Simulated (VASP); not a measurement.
Wanted: the native input for a VASP 6.6.1 run.

```
Task                   : relaxation of cell and atoms
Functional             : PBEsol
Potentials or basis    : VASP PAW PBE potentials, release 64 (Ti_sv, Te)
Cutoff                 : 500 eV
k mesh                 : 7 × 7 × 7
Occupations            : fermi-dirac, width 0.05 eV
Spin                   : no spin polarisation
Target pressure        : 20 GPa
Dipole correction      : no
Further INCAR settings : ALGO = Normal; EDIFF = 1e-07; IBRION = 2; EDIFFG = -0.01; NSW = 60; ISIF = 3
```

The structure of TiTe lies in POSCAR:

```
TiTe
1.0
    3.6310931200      0.0000000000      0.0000000000
    0.0000000000      3.6310931200      0.0000000000
    0.0000000000      0.0000000000      3.6310931200
Ti Te
1 1
Direct
    0.0000000000      0.0000000000      0.0000000000
    0.5000000000      0.5000000000      0.5000000000
```

These files were run (other wordings do the same):

INCAR

```
SYSTEM = TiTe
PREC = Accurate ; ENCUT = 500
EDIFF = 1E-7 ; ISMEAR = -1
SIGMA = 0.05 ; LREAL = .False.
LASPH = .True. ; NELM = 120
ALGO = Normal ; ISIF = 3
LWAVE = .False. ; LCHARG = .False.
GGA = PS ; IBRION = 2
NSW = 60 ; EDIFFG = -0.01
PSTRESS = 200.0 ; GGA_COMPAT = .False.
NELMIN = 4
```

KPOINTS

```
Automatic mesh
0
Gamma
  7 7 7
  0 0 0
```

Potentials or basis: VASP PAW PBE potentials, release 64 (Ti_sv, Te).

Launch:

```sh
$ cat potpaw_PBE.64/Ti_sv/POTCAR potpaw_PBE.64/Te/POTCAR > POTCAR
$ mpirun -np 1 vasp_std > vasp.out
```

Results of the run:

| Item | Value |
| --- | --- |
| Relaxed volume | 16.80 Å³/atom |
| Relaxed cell | a = 3.227 Å, b = 3.227 Å, c = 3.227 Å, α = 90.00°, β = 90.00°, γ = 90.00° |
| Space group after relaxing (to 0.1 Å) | Pm-3m (No. 221) |
| Energy change on relaxing (the run minimises the enthalpy) | -113.1 meV/atom |
| Ionic steps | 17 |
| Pressure after relaxing | 20.1 GPa |
| Band gap on the k mesh | zero (bands 9 and 10 overlap by 1.63 eV) |

Caveat: the cell is relaxed towards a set pressure, so the run minimises the enthalpy, not the energy; the volume moved by over 15 % at a fixed basis, so the end points are rough; the PAW data sets were made with another functional, which shifts forces and pressure a little; spin-orbit coupling is left out, which moves the levels of the heavy elements.

Wall time 110 s on 1 thread of Intel Xeon 8481C, with other jobs on the host, peak memory 0.18 GiB.
